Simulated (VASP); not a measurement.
# CaTaO (P-6m2) in VASP: a series of runs, part 2 of 2

VASP 6.6.1. The steps go on from the part before.

## (3) Single point, PBE, collinear spin

Input file INCAR:

```
  ALGO = Normal
  EDIFF = 1E-6
  ENCUT = 600
  GGA = PE
  GGA_COMPAT = F
  ISIF = 2
  ISMEAR = 0
  ISPIN = 2
  LASPH = T
  LCHARG = F
  LMAXMIX = 4
  LORBIT = 11
  LREAL = F
  LWAVE = F
  MAGMOM = 0 1 0
  NBANDS = 24
  NELM = 200
  PREC = Accurate
  SIGMA = 0.1
```

Input file KPOINTS:

```
k-points
0
Gamma
  6 6 6
```

Input file POSCAR:

```
CaTaO
1.0
    4.0648924200      0.0000000000      0.0000000000
   -2.0324462100      3.5203001000      0.0000000000
    0.0000000000      0.0000000000      3.6985121600
Ca Ta O
1 1 1
Direct
    0.6666666700      0.3333333300      0.5000000000
    0.3333333300      0.6666666700      0.0000000000
    0.0000000000      0.0000000000      0.5000000000
```

Potentials or basis: VASP PAW PBE potentials, release 64 (Ca_sv, Ta_pv, O).

Launch:

```bash
cat potpaw_PBE.64/Ca_sv/POTCAR potpaw_PBE.64/Ta_pv/POTCAR potpaw_PBE.64/O/POTCAR > POTCAR
mpirun -np 1 vasp_std > vasp.out
```

OUTCAR:

```text
EDIFF = 1E-6
   ENCUT = 600
   GGA = PE
   ISIF = 2
   ISMEAR = 0
   ISPIN = 2
   LASPH = T
   LORBIT = 11
   LREAL = F
   NELM = 200
   PREC = Accurate

 ion  position               nearest neighbor table
   1  0.667  0.333  0.500-   3 2.35   3 2.35   3 2.35   2 2.99   2 2.99   2 2.99   2 2.99   2 2.99
                             2 2.99
   2  0.333  0.667  0.000-   1 2.99   1 2.99   1 2.99   1 2.99   1 2.99   1 2.99
   3  0.000  0.000  0.500-   1 2.35   1 2.35   1 2.35

  LATTYP: Found a hexagonal cell.
 ALAT       =     4.0648924200
 C/A-ratio  =     0.9098671694

  Lattice vectors:

 A1 = (   4.0648924200,   0.0000000000,   0.0000000000)
 A2 = (  -2.0324462100,   3.5203001000,   0.0000000000)
 A3 = (   0.0000000000,   0.0000000000,   3.6985121600)

Analysis of symmetry for initial positions (statically):
=====================================================================
 Subroutine PRICEL returns:
 Original cell was already a primitive cell.

 Routine SETGRP: Setting up the symmetry group for a
 hexagonal supercell.

 Subroutine GETGRP returns: Found 12 space group operations
 (whereof 12 operations were pure point group operations)
 out of a pool of 24 trial point group operations.

The static configuration has the point symmetry D_3h.

Analysis of symmetry for dynamics (positions and initial velocities):
=====================================================================
 Subroutine PRICEL returns:
 Original cell was already a primitive cell.

 Routine SETGRP: Setting up the symmetry group for a
 hexagonal supercell.

 Subroutine GETGRP returns: Found 12 space group operations
 (whereof 12 operations were pure point group operations)
 out of a pool of 24 trial point group operations.

The dynamic configuration has the point symmetry D_3h.

Analysis of structural, dynamic, and magnetic symmetry:
=====================================================================
 Subroutine PRICEL returns:
 Original cell was already a primitive cell.

 Routine SETGRP: Setting up the symmetry group for a
 hexagonal supercell.

 Subroutine GETGRP returns: Found 12 space group operations
 (whereof 12 operations were pure point group operations)
 out of a pool of 24 trial point group operations.

The overall configuration has the point symmetry D_3h.

 Subroutine INISYM returns: Found 12 space group operations
 (whereof 12 operations are pure point group operations),
 and found     1 'primitive' translations

----------------------------------------------------------------------------------------

                                     Primitive cell

  volume of cell :      52.9244

  direct lattice vectors                    reciprocal lattice vectors
     4.064892420  0.000000000  0.000000000     0.246008971  0.142033345  0.000000000
    -2.032446210  3.520300100  0.000000000     0.000000000  0.284066691  0.000000000
     0.000000000  0.000000000  3.698512160     0.000000000  0.000000000  0.270378995

  length of vectors
     4.064892420  4.064892421  3.698512160     0.284066691  0.284066691  0.270378995

  position of ions in fractional coordinates (direct lattice)
     0.666666670  0.333333330  0.500000000
     0.333333330  0.666666670  0.000000000
     0.000000000  0.000000000  0.500000000

  ion indices of the primitive-cell ions
   primitive index   ion index
[... 72 lines left out ...]
   LASPH  =      T    aspherical Exc in radial PAW
   ENCUT  =  600.0 eV  44.10 Ry    6.64 a.u.   8.12  8.12  7.39*2*pi/ulx,y,z
   NELM   =    200;   NELMIN=  2; NELMDL= -5     # of ELM steps
   EDIFF  = 0.1E-05   stopping-criterion for ELM
   LREAL  =      F    real-space projection
   EDIFFG = 0.1E-04   stopping-criterion for IOM
   NSW    =      0    number of steps for IOM
   IBRION =     -1    ionic relax: 0-MD 1-quasi-New 2-CG
   NFREE  =      0    steps in history (QN), initial steepest desc. (CG)
   ISIF   =      2    stress and relaxation
   ISYM   =      2    0-nonsym 1-usesym 2-fastsym
   POTIM  = 0.5000    time-step for ionic-motion
   TEBEG  =    0.0;   TEEND  =   0.0 temperature during run
   PSTRESS=    0.0 pullay stress
   NELECT =      27.0000    total number of electrons
   NUPDOWN=      -1.0000    fix difference up-down
   EMIN   =  10.00;   EMAX   =-10.00  energy-range for DOS
   EFERMI =   0.00;   METHOD = LEGACY
   ISMEAR =     0;   SIGMA  =   0.10  broadening in eV -4-tet -1-fermi 0-gaus
   EFERMI_NEDOS =   21; number of points for ismear=-14 and -15
   IALGO  =     38    algorithm
   IMIX   =      4    mixing-type and parameters
     AMIX     =   0.40;   BMIX     =  1.00
     AMIX_MAG =   1.60;   BMIX_MAG =  1.00
  volume/ion in A,a.u.               =      17.64       119.05
  Fermi-wavevector in a.u.,A,eV,Ry     =   1.308110  2.471969 23.281621  1.711151
  Thomas-Fermi vector in A             =   2.438799
   LORBIT       =     11    0 simple, 1 ext, 2 COOP (PROOUT), +10 PAW based schemes
   GGA     = PE    functional components
   LHFCALC =     F    Hartree Fock is set to
   AEXX    =    0.0000 exact exchange contribution
   IVDW    =     0    specifies the selected vdW correction
   LEPSILON=     F    determine dielectric tensor
   LRPA    =     F    only Hartree local field effects (RPA)
 spin polarized calculation
 Gauss-broadening in eV      SIGMA  =   0.10
  energy-cutoff  :      600.00
  volume of cell :       52.92
 maximum number of plane-waves:      1790
   NGX = 17   NGY = 17   NGZ = 15

 number of electron      26.9999999 magnetization       1.8284742

 Free energy of the ion-electron system (eV)
  ---------------------------------------------------
  ext. energy  EPLUGINS =         0.00000000
  ---------------------------------------------------
  free energy    TOTEN  =       -16.78231796 eV

  energy without entropy =      -16.76652716  energy(sigma->0) =      -16.77442256

 E-fermi :   4.3233     XC(G=0): -10.7835

 val. band max:        4.3198140100   @ k =   0.1667   0.1667   0.1667
 cond. band min:       4.3351289910   @ k =   0.1667   0.0000   0.3333
 fundamental gap:      0.0153149811
 Fermi energy:         4.3232959850

 spin component 1

 k-point     1 :       0.0000    0.0000    0.0000
  band No.  band energies     occupation
      1     -35.1737      1.00000
      2     -31.3388      1.00000
      3     -31.3380      1.00000
      4     -31.3380      1.00000
      5     -16.3131      1.00000
      6     -16.3131      1.00000
[... 637 lines left out ...]
     23      11.9016      0.00000
     24      13.3037      0.00000

 [... further k-points ...]

 spin component 2

 k-point     1 :       0.0000    0.0000    0.0000
  band No.  band energies     occupation
      1     -35.0941      1.00000
      2     -30.5956      1.00000
      3     -30.5651      1.00000
      4     -30.5651      1.00000
      5     -16.2261      1.00000
      6     -16.2261      1.00000
[... 637 lines left out ...]
     23      12.1485      0.00000
     24      13.6906      0.00000

 [... further k-points ...]

------------------------ aborting loop because EDIFF is reached ----------------------------------------

  FORCE on cell =-STRESS in cart. coord.  units (eV):
  Direction    XX          YY          ZZ          XY          YZ          ZX
  --------------------------------------------------------------------------------------
  -------------------------------------------------------------------------------------
  Total       -0.4095346     -0.4095346      3.5222825     -0.0000000      0.0000000      0.0000000
  in kB      -12.3978226    -12.3978226    106.6298912     -0.0000000      0.0000000      0.0000000
  external PRESSURE =      27.2780820 kB  Pullay stress =       0.0000000 kB

 VOLUME and BASIS-vectors are now :
 -----------------------------------------------------------------------------
  energy-cutoff  :      600.00
  volume of cell :       52.92
      direct lattice vectors                 reciprocal lattice vectors
     4.064892420  0.000000000  0.000000000     0.246008971  0.142033345  0.000000000
    -2.032446210  3.520300100  0.000000000     0.000000000  0.284066691  0.000000000
     0.000000000  0.000000000  3.698512160     0.000000000  0.000000000  0.270378995

 POSITION                                       TOTAL-FORCE (eV/Angst)
 -----------------------------------------------------------------------------------
      2.03245      1.17343      1.84926        -0.000000     -0.000000      0.000000
     -0.00000      2.34687      0.00000        -0.000000      0.000000      0.000000
      0.00000      0.00000      1.84926         0.000000      0.000000      0.000000
 -----------------------------------------------------------------------------------
    total drift:                               -0.000009      0.000005     -0.000000

  FREE ENERGIE OF THE ION-ELECTRON SYSTEM (eV)
  ---------------------------------------------------
  free  energy   TOTEN  =       -16.7823179585 eV

  energy  without entropy=      -16.7665271558  energy(sigma->0) =      -16.77442256

 total charge

# of ion       s       p       d       tot
------------------------------------------
    1        2.076   5.875   0.425   8.376
    2        0.378   5.991   2.240   8.609
    3        1.589   3.265   0.000   4.854
--------------------------------------------------
tot          4.043  15.131   2.665  21.839

 magnetization (x)

# of ion       s       p       d       tot
------------------------------------------
    1        0.007   0.013   0.079   0.099
    2        0.042   0.014   1.142   1.198
    3        0.013  -0.034   0.000  -0.022
--------------------------------------------------
tot          0.061  -0.007   1.221   1.275
```

Run time: 93 s. Hardware: 1 thread of Intel Xeon (Emerald Rapids), shared host; peak memory 0.25 GiB.

Results:

```yaml
Free_energy: -16.7823 eV
Pressure: 2.7 GPa
Net_moment: 1.83 μB per cell
Site_moments: Ca +0.10; Ta +1.20; O -0.02 μB
Valence_electrons_inside_the_program's_atomic_spheres: Ca 8.38; Ta 8.61; O 4.85
```

Caveat: the stress differs along the axes, from -1 to 11 GPa; spin-orbit coupling is left out, which moves the levels of the heavy elements.
